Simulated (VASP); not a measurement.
Wanted: the native input for a VASP 6.6.1 run.

```
Task                   : single point
Functional             : RPBE
Potentials or basis    : VASP PAW PBE potentials, release 64 (C, O)
Cutoff                 : 520 eV
k mesh                 : 1 × 1 × 1
Occupations            : gaussian, width 0.01 eV
Spin                   : no spin polarisation
Dipole correction      : no
Further INCAR settings : ALGO = Normal; EDIFF = 1e-06; NBANDS = 15; NELMDL = -8
```

The structure of CO2 lies in POSCAR:

```
CO2
1.0
   12.0000000000      0.0000000000      0.0000000000
    0.0000000000     12.5000000000      0.0000000000
    0.0000000000      0.0000000000     13.0000000000
C O
1 2
Direct
    0.5000000000      0.5000000000      0.5000000000
    0.5000000000      0.5000000000      0.5900471973
    0.5000000000      0.5000000000      0.4099528027
```

The input as run:

INCAR

```
SYSTEM = CO2
PREC = Accurate
ENCUT = 520
EDIFF = 1E-6
ISMEAR = 0
SIGMA = 0.01
LREAL = .FALSE.
LASPH = .TRUE.
NELM = 120
ALGO = Normal
ISIF = 2
LWAVE = .FALSE.
LCHARG = .FALSE.
GGA = RP
NBANDS = 15
GGA_COMPAT = .FALSE.
NELMDL = -8
```

KPOINTS

```
Automatic mesh
0
G
  1 1 1
  0 0 0
```

Potentials or basis: VASP PAW PBE potentials, release 64 (C, O).

Command:

```console
$ cat potpaw_PBE.64/C/POTCAR potpaw_PBE.64/O/POTCAR > POTCAR
$ mpirun -np 1 vasp_gam > vasp.out
```

It gave:

```
Largest force                   : 1.070 eV/Å
Gap between the frontier levels : 7.93 eV
```

Caveat: the PAW data sets were made with another functional, which shifts forces and pressure a little.

Wall time 2.5 min on 1 thread of Intel(R) Xeon(R) 6975P-C (Granite Rapids), on a shared host, peak memory 1.2 GiB.
